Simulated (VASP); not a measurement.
# HfN (Fm-3m) in VASP: further runs

The runs below take HfN through single point, with PBEsol.

Program: VASP 6.6.1. These are calculated values, not measurements. Logs are shortened: lines on timing, memory, paths and dates and some standing lists are left out, and cuts for length are marked.

**1. The cell of the first run**

Symmetry: Fm-3m, No. 225, cubic system. The conventional cell has a = 4.410 Å, b = 4.410 Å, c = 4.410 Å, α = 90.00°, β = 90.00°, γ = 90.00°. Hf (site symmetry m-3m) has 6 N at 2.21 Å within 2.9 Å. N (site symmetry m-3m) has 6 Hf at 2.21 Å within 2.9 Å.

**2. Single point, PBEsol**

Input file INCAR:

```
SYSTEM = HfN
  ALGO = Normal
  EDIFF = 1E-6
  ENCUT = 600
  GGA = PS
  GGA_COMPAT = .FALSE.
  ISIF = 2
  ISMEAR = -1
  LASPH = .TRUE.
  LCHARG = .TRUE.
  LELF = .TRUE.
  LREAL = .FALSE.
  LVHAR = .TRUE.
  LWAVE = .FALSE.
  NBANDS = 14
  NELM = 120
  PREC = Accurate
  SIGMA = 0.05
```

Input file KPOINTS:

```
k-points
0
G
  10 10 10
  0 0 0
```

Input file POSCAR:

```
HfN
1.0
    0.0000000000      2.2050986585      2.2050986585
    2.2050986585      0.0000000000      2.2050986585
    2.2050986585      2.2050986585      0.0000000000
Hf N
1 1
Direct
    0.0000000000      0.0000000000      0.0000000000
    0.5000000000      0.5000000000      0.5000000000
```

Potentials or basis: VASP PAW PBE potentials, release 64 (Hf_pv, N).

Started as:

```sh
> cat potpaw_PBE.64/Hf_pv/POTCAR potpaw_PBE.64/N/POTCAR > POTCAR
> mpirun -np 1 vasp_std > vasp.out
```

OUTCAR:

```text
SYSTEM = HfN
   EDIFF = 1E-6
   ENCUT = 600
   GGA = PS
   ISIF = 2
   ISMEAR = -1
   LASPH = .TRUE.
   LREAL = .FALSE.
   NELM = 120
   PREC = Accurate

 ion  position               nearest neighbor table
   1  0.000  0.000  0.000-   2 2.21   2 2.21   2 2.21   2 2.21   2 2.21   2 2.21
   2  0.500  0.500  0.500-   1 2.21   1 2.21   1 2.21   1 2.21   1 2.21   1 2.21

  LATTYP: Found a face centered cubic cell.
 ALAT       =     4.4101973170

  Lattice vectors:

 A1 = (   0.0000000000,   2.2050986585,   2.2050986585)
 A2 = (   2.2050986585,   0.0000000000,   2.2050986585)
 A3 = (   2.2050986585,   2.2050986585,   0.0000000000)

Analysis of symmetry for initial positions (statically):
=====================================================================
 Subroutine PRICEL returns:
 Original cell was already a primitive cell.

 Routine SETGRP: Setting up the symmetry group for a
 face centered cubic supercell.

 Subroutine GETGRP returns: Found 48 space group operations
 (whereof 48 operations were pure point group operations)
 out of a pool of 48 trial point group operations.

The static configuration has the point symmetry O_h .

Analysis of symmetry for dynamics (positions and initial velocities):
=====================================================================
 Subroutine PRICEL returns:
 Original cell was already a primitive cell.

 Routine SETGRP: Setting up the symmetry group for a
 face centered cubic supercell.

 Subroutine GETGRP returns: Found 48 space group operations
 (whereof 48 operations were pure point group operations)
 out of a pool of 48 trial point group operations.

The dynamic configuration has the point symmetry O_h .

 Subroutine INISYM returns: Found 48 space group operations
 (whereof 48 operations are pure point group operations),
 and found     1 'primitive' translations

----------------------------------------------------------------------------------------

                                     Primitive cell

  volume of cell :      21.4444

  direct lattice vectors                    reciprocal lattice vectors
     0.000000000  2.205098658  2.205098658    -0.226747224  0.226747224  0.226747224
     2.205098658  0.000000000  2.205098658     0.226747224 -0.226747224  0.226747224
     2.205098658  2.205098658  0.000000000     0.226747224  0.226747224 -0.226747224

  length of vectors
     3.118480429  3.118480429  3.118480429     0.392737713  0.392737713  0.392737713

  position of ions in fractional coordinates (direct lattice)
     0.000000000  0.000000000  0.000000000
     0.500000000  0.500000000  0.500000000

  ion indices of the primitive-cell ions
   primitive index   ion index
                 1           1
                 2           2

----------------------------------------------------------------------------------------

 KPOINTS: k-points

Automatic generation of k-mesh.
 Grid dimensions read from file:
 generate k-points for:   10   10   10

 Generating k-lattice:

  Cartesian coordinates                     Fractional coordinates (reciprocal lattice)
    -0.022674722  0.022674722  0.022674722     0.100000000  0.000000000  0.000000000
     0.022674722 -0.022674722  0.022674722     0.000000000  0.100000000  0.000000000
     0.022674722  0.022674722 -0.022674722     0.000000000  0.000000000  0.100000000

  Length of vectors
     0.039273771  0.039273771  0.039273771

  Shift w.r.t. Gamma in fractional coordinates (k-lattice)
     0.000000000  0.000000000  0.000000000

 Subroutine IBZKPT returns following result:
 ===========================================

 Found     47 irreducible k-points:

 Following reciprocal coordinates:
            Coordinates               Weight
  0.000000  0.000000  0.000000      1.000000
  0.100000  0.000000  0.000000      8.000000
  0.200000  0.000000  0.000000      8.000000
  0.300000  0.000000  0.000000      8.000000
  0.400000  0.000000  0.000000      8.000000
  0.500000  0.000000  0.000000      4.000000
[... 16 lines left out ...]
  0.300000  0.300000  0.000000      6.000000
  0.400000  0.300000  0.000000     24.000000
 [... further k-points ...]
   k-points           NKPTS =     47   k-points in BZ     NKDIM =     47   number of bands    NBANDS=     14
   number of dos      NEDOS =    301   number of ions     NIONS =      2
   total plane-waves  NPLWV =  21952
   dimension x,y,z NGX =    28 NGY =   28 NGZ =   28
   dimension x,y,z NGXF=    56 NGYF=   56 NGZF=   56
   ions per type =               1   1
   NGX,Y,Z   is equivalent  to a cutoff of  14.93, 14.93, 14.93 a.u.
   NGXF,Y,Z  is equivalent  to a cutoff of  29.85, 29.85, 29.85 a.u.
 SYSTEM =  HfN
   PREC   = accura    normal or accurate (medium, high low for compatibility)
   ISTART =      0    job   : 0-new  1-cont  2-samecut
   ICHARG =      2    charge: 1-file 2-atom 10-const
   ISPIN  =      1    spin polarized calculation?
   LNONCOLLINEAR =      F non collinear calculations
   LSORBIT =      F    spin-orbit coupling
   LASPH  =      T    aspherical Exc in radial PAW
   ENCUT  =  600.0 eV  44.10 Ry    6.64 a.u.   6.23  6.23  6.23*2*pi/ulx,y,z
   NELM   =    120;   NELMIN=  2; NELMDL= -5     # of ELM steps
   EDIFF  = 0.1E-05   stopping-criterion for ELM
   LREAL  =      F    real-space projection
   EDIFFG = 0.1E-04   stopping-criterion for IOM
   NSW    =      0    number of steps for IOM
   IBRION =     -1    ionic relax: 0-MD 1-quasi-New 2-CG
   NFREE  =      0    steps in history (QN), initial steepest desc. (CG)
   ISIF   =      2    stress and relaxation
   ISYM   =      2    0-nonsym 1-usesym 2-fastsym
   POTIM  = 0.5000    time-step for ionic-motion
   TEBEG  =    0.0;   TEEND  =   0.0 temperature during run
   PSTRESS=    0.0 pullay stress
   NELECT =      15.0000    total number of electrons
   NUPDOWN=      -1.0000    fix difference up-down
   EMIN   =  10.00;   EMAX   =-10.00  energy-range for DOS
   EFERMI =   0.00;   METHOD = LEGACY
   ISMEAR =    -1;   SIGMA  =   0.05  broadening in eV -4-tet -1-fermi 0-gaus
   EFERMI_NEDOS =   21; number of points for ismear=-14 and -15
   IALGO  =     38    algorithm
   IMIX   =      4    mixing-type and parameters
     AMIX     =   0.40;   BMIX     =  1.00
     AMIX_MAG =   1.60;   BMIX_MAG =  1.00
  volume/ion in A,a.u.               =      10.72        72.36
  Fermi-wavevector in a.u.,A,eV,Ry     =   1.453228  2.746204 28.733776  2.111873
  Thomas-Fermi vector in A             =   2.570519
   LORBIT       =      0    0 simple, 1 ext, 2 COOP (PROOUT), +10 PAW based schemes
   GGA     = PS    functional components
   LHFCALC =     F    Hartree Fock is set to
   AEXX    =    0.0000 exact exchange contribution
   IVDW    =     0    specifies the selected vdW correction
   LEPSILON=     F    determine dielectric tensor
   LRPA    =     F    only Hartree local field effects (RPA)
 non-spin polarized calculation
  energy-cutoff  :      600.00
  volume of cell :       21.44
 maximum number of plane-waves:       728
 NGX is ok and might be reduce to    28

 number of electron      14.9999999 magnetization

 Free energy of the ion-electron system (eV)
  ---------------------------------------------------
  ext. energy  EPLUGINS =         0.00000000
  ---------------------------------------------------
  free energy    TOTEN  =       -22.92743943 eV

  energy without entropy =      -22.92136309  energy(sigma->0) =      -22.92440126

 E-fermi :   8.8884     XC(G=0): -13.2767

 val. band max:        8.8486105620   @ k =  -0.4000   0.3000   0.0000
 cond. band min:       8.8972307498   @ k =  -0.1000   0.1000   0.0000
 fundamental gap:      0.0486201878
 Fermi energy:         8.8883792952

 k-point     1 :       0.0000    0.0000    0.0000
  band No.  band energies     occupation
      1     -21.9081      2.00000
      2     -21.9081      2.00000
      3     -21.9081      2.00000
      4      -9.0182      2.00000
      5       5.7852      2.00000
      6       5.7852      2.00000
      7       5.7852      2.00000
      8       8.4385      1.99975
      9       8.4385      1.99975
     10       8.4385      1.99975
     11      10.9798      0.00000
     12      10.9798      0.00000
     13      11.3917      0.00000
     14      18.5707      0.00000

 k-point     2 :       0.1000    0.0000    0.0000
  band No.  band energies     occupation
      1     -22.0445      2.00000
      2     -21.9187      2.00000
      3     -21.9187      2.00000
      4      -8.7462      2.00000
      5       4.8211      2.00000
      6       5.1736      2.00000
      7       5.1736      2.00000
      8       8.7097      1.94539
      9       8.7978      1.71913
     10       8.7978      1.71913
     11      11.8058      0.00000
     12      11.8058      0.00000
     13      12.0771      0.00000
     14      19.4129      0.00000

 k-point     3 :       0.2000    0.0000    0.0000
  band No.  band energies     occupation
      1     -22.3835      2.00000
      2     -21.9461      2.00000
      3     -21.9461      2.00000
      4      -8.0224      2.00000
      5       3.0613      2.00000
      6       4.0763      2.00000
      7       4.0763      2.00000
      8       9.1560      0.00942
      9       9.6909      0.00000
     10       9.6909      0.00000
     11      13.5259      0.00000
     12      13.6529      0.00000
     13      13.6529      0.00000
     14      21.4352      0.00000
[... 324 lines left out ...]
 k-point    23 :       0.3000    0.3000    0.0000
  band No.  band energies     occupation
      1     -22.6569      2.00000
      2     -22.1733      2.00000
      3     -22.1733      2.00000
      4      -7.5653      2.00000
      5       1.7935      2.00000
      6       4.9278      2.00000
      7       4.9278      2.00000
      8       5.6398      2.00000
      9      12.3996      0.00000
     10      13.2957      0.00000
     11      13.3674      0.00000
     12      13.3674      0.00000
     13      18.7035      0.00000
     14      21.4442      0.00000

 k-point    24 :       0.4000    0.3000    0.0000
  band No.  band energies     occupation
      1     -22.7966      2.00000
      2     -22.2534      2.00000
      3     -22.2145      2.00000
      4      -7.4735      2.00000
      5       2.0840      2.00000
      6       4.0800      2.00000
      7       4.6461      2.00000
      8       6.1921      2.00000
      9      13.3344      0.00000
     10      13.9644      0.00000
     11      14.1073      0.00000
     12      14.3822      0.00000
     13      18.8732      0.00000
     14      21.0751      0.00000

 [... further k-points ...]

------------------------ aborting loop because EDIFF is reached ----------------------------------------

  FORCE on cell =-STRESS in cart. coord.  units (eV):
  Direction    XX          YY          ZZ          XY          YZ          ZX
  --------------------------------------------------------------------------------------
  -------------------------------------------------------------------------------------
  Total        2.3565927      2.3565927      2.3565927     -0.0000000      0.0000000      0.0000000
  in kB      176.0682470    176.0682470    176.0682470     -0.0000000      0.0000000      0.0000000
  external PRESSURE =     176.0682470 kB  Pullay stress =       0.0000000 kB

 VOLUME and BASIS-vectors are now :
 -----------------------------------------------------------------------------
  energy-cutoff  :      600.00
  volume of cell :       21.44
      direct lattice vectors                 reciprocal lattice vectors
     0.000000000  2.205098658  2.205098658    -0.226747224  0.226747224  0.226747224
     2.205098658  0.000000000  2.205098658     0.226747224 -0.226747224  0.226747224
     2.205098658  2.205098658  0.000000000     0.226747224  0.226747224 -0.226747224

 POSITION                                       TOTAL-FORCE (eV/Angst)
 -----------------------------------------------------------------------------------
      0.00000      0.00000      0.00000         0.000000      0.000000      0.000000
      2.20510      2.20510      2.20510        -0.000000     -0.000000     -0.000000
 -----------------------------------------------------------------------------------
    total drift:                                0.000000      0.000000      0.000000

  FREE ENERGIE OF THE ION-ELECTRON SYSTEM (eV)
  ---------------------------------------------------
  free  energy   TOTEN  =       -22.9274394317 eV

  energy  without entropy=      -22.9213630850  energy(sigma->0) =      -22.92440126
```

It took 35 s on 1 thread of Intel Xeon 8259CL, shared host; peak memory 0.17 GiB.

What came out:

* Free energy: -22.9274 eV
* Pressure: 17.6 GPa
* Band gap on the k mesh: zero (an odd number of electrons rules out a gap without spin polarisation)

Levels at points of the mesh, in eV from the Fermi level:
```csv
k point,band 5,band 6,band 7,band 8,band 9,band 10,band 11,band 12
"(0.00, 0.00, 0.00)",-3.10,-3.10,-3.10,-0.45,-0.45,-0.45,2.09,2.09
"(0.50, 0.00, 0.00)",-9.37,-6.59,-6.59,3.61,4.06,4.06,4.77,9.75
"(0.50, 0.50, 0.00)",-5.38,-4.22,-3.72,-3.72,4.47,6.10,6.10,6.48
```

Caveat: the cell stands under pressure; the PAW data sets were made with another functional, which shifts forces and pressure a little; spin-orbit coupling is left out, which moves the levels of the heavy elements; an odd number of electrons without spin polarisation forces a metal; a magnetic or distorted state may lie lower.

(Part 1 of 2 ends here.)

The gap in the log of VASP goes by the Fermi energy; the results here count the filled bands.